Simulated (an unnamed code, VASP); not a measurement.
**SnSe: VASP beside the unnamed code**

Contents of POSCAR:

```
SnSe
1.0
    0.0000000000      2.6454205252      2.6454205252
    2.6454205252      0.0000000000      2.6454205252
    2.6454205252      2.6454205252      0.0000000000
Sn Se
1 1
Direct
    0.0000000000      0.0000000000      0.0000000000
    0.5000000000      0.5000000000      0.5000000000
```

The input INCAR.step1:

```
SYSTEM = SnSe
PREC     = Accurate       ! precision mode
ENCUT    = 600            ! plane-wave cutoff, eV
ISMEAR   = -1             ! smearing method
SIGMA    = 0.1            ! smearing width, eV
LREAL    = .FALSE.        ! projectors in reciprocal space
LASPH    = .TRUE.         ! aspherical terms in the spheres
NELM     = 80             ! most SCF steps
GGA      = PE             ! functional
ALGO     = Normal         ! electronic algorithm
EDIFF    = 1E-4           ! SCF threshold, eV
LWAVE    = .TRUE.         ! write WAVECAR
LCHARG   = .FALSE.        ! write CHGCAR
```

Contents of INCAR.step2:

```
SYSTEM = SnSe
PREC     = Accurate       ! precision mode
ENCUT    = 600            ! plane-wave cutoff, eV
EDIFF    = 1E-6           ! SCF threshold, eV
ISMEAR   = -1             ! smearing method
SIGMA    = 0.1            ! smearing width, eV
LREAL    = .FALSE.        ! projectors in reciprocal space
LASPH    = .TRUE.         ! aspherical terms in the spheres
NELM     = 80             ! most SCF steps
ALGO     = Normal         ! electronic algorithm
ISIF     = 3              ! what is computed and relaxed
LWAVE    = .FALSE.        ! write WAVECAR
LCHARG   = .FALSE.        ! write CHGCAR
METAGGA  = R2SCAN         ! meta-GGA
LMIXTAU  = .TRUE.       
IBRION   = 2              ! ionic algorithm
NSW      = 60             ! ionic steps
EDIFFG   = -0.005         ! ionic threshold
ISTART   = 1
```

Contents of KPOINTS:

```
regular mesh
0
G
  12 12 12
  0 0 0
```

Input for the unnamed code:

```yaml
crystal:
  lattice:
    - [0.0, 2.6454205252, 2.6454205252]
    - [2.6454205252, 0.0, 2.6454205252]
    - [2.6454205252, 2.6454205252, 0.0]
  atoms:
    - { symbol: Sn, position: [0.0, 0.0, 0.0] }
    - { symbol: Se, position: [0.5, 0.5, 0.5] }
kpoints:
  mp_grid: { grid: [12, 12, 12] }
scf:
  occupations: { method: fermi_dirac, width: 0.1 }
hamiltonian:
  xc: r2scan
  pseudopotentials: { kind: paw }
output:
  forces: true
  stress: true
relax:
  f_tol: 0.005
  max_steps: 40
  cell: {}
```

Alike in both runs: task relaxation of cell and atoms; functional r2SCAN; k mesh 12 × 12 × 12; occupations fermi-dirac, width 0.1 eV; no spin polarisation.

|  | VASP | unnamed code |
| --- | --- | --- |
| version | VASP 6.6.1 | unnamed code |
| potentials or method | VASP PAW PBE potentials, release 64 (Sn_d, Se) | PAW with the unnamed code's default frozen-core files, scalar-relativistic |
| plane-wave cutoff (eV) | 600 | 500 |
| valence electrons in the cell | 20 | 30 |

The unnamed code gave:

```
relaxed volume (Å³/atom)                                                      : 27.26
relaxed length of the cell vector where the two differ most in proportion (Å) : 4.256
```

Task: What did VASP give for the same quantities?

Result: Relaxed volume (Å³/atom): 27.28; relaxed length of the cell vector where the two differ most in proportion (Å): 4.257.

VASP's potentials were made for PBE, not for r2SCAN. VASP's potentials hold 20 valence electrons a cell and the unnamed code's 30, so a difference there can come from the potentials and not from the codes.

Noted on VASP's run: the volume moved by over 15 %.

Cost of the runs:

|  | VASP | unnamed code |
| --- | --- | --- |
| wall time | not given | 23 s |
| run on | 1 core | 1 thread |
| processor | Intel Xeon 6975P-C (Granite Rapids) | Intel Xeon 6975P-C (Granite Rapids) |
| launch command | `mpirun -np 1 vasp_std > vasp.out` | `dft run input.yaml --threads 1 --pin off --max-ram 2048MiB --backend cpu --events-out ev --progress --plain --runs-dir out` |

Each run was timed once on a host shared with other jobs, which can slow it. The unnamed code's time covers its whole relaxation, of 7 steps. The unnamed code was a development build. These times show the scale of the cost.
